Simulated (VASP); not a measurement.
A run of VASP 6.6.1 is set up as follows.

Contents of INCAR:

```
PREC = Accurate
ENCUT = 520
EDIFF = 1E-6
ISMEAR = 0
SIGMA = 0.1
LREAL = False
LASPH = True
NELM = 120
ALGO = Normal
ISIF = 2
LWAVE = False
LCHARG = True
LDIPOL = True
IDIPOL = 3
DIPOL = 0.5 0.5 0.500
GGA = PE
LELF = True
LVHAR = True
LVACPOTAV = True
NBANDS = 11
GGA_COMPAT = False
NELMDL = -8
```

KPOINTS

```
regular mesh
0
Gamma
  21 21 1
```

The input POSCAR:

```
C
1.0
    2.4100000000      0.0000000000      0.0000000000
   -1.2050000000      2.0871212231      0.0000000000
    0.0000000000      0.0000000000     28.0000000000
C
2
Direct
    0.3333333333      0.6666666667      0.5076607143
    0.6666666667      0.3333333333      0.4923392857
```

Potentials or basis: VASP PAW PBE potentials, release 64 (C).

Launch:

```console
$ cat potpaw_PBE.64/C/POTCAR > POTCAR
$ mpirun -np 1 vasp_std > vasp.out
```

(1) What does it give for the largest force?

(2) Estimate the band gap on the k mesh.

## Answers

(1) 7.401 eV/Å.

(2) zero (filled and empty bands touch).

Cost: the PBE single point behind this (2 atoms in its input) needed 2.9 min (wall time) on one MPI rank of Intel Xeon (Emerald Rapids). The host was shared, so the time is rough.
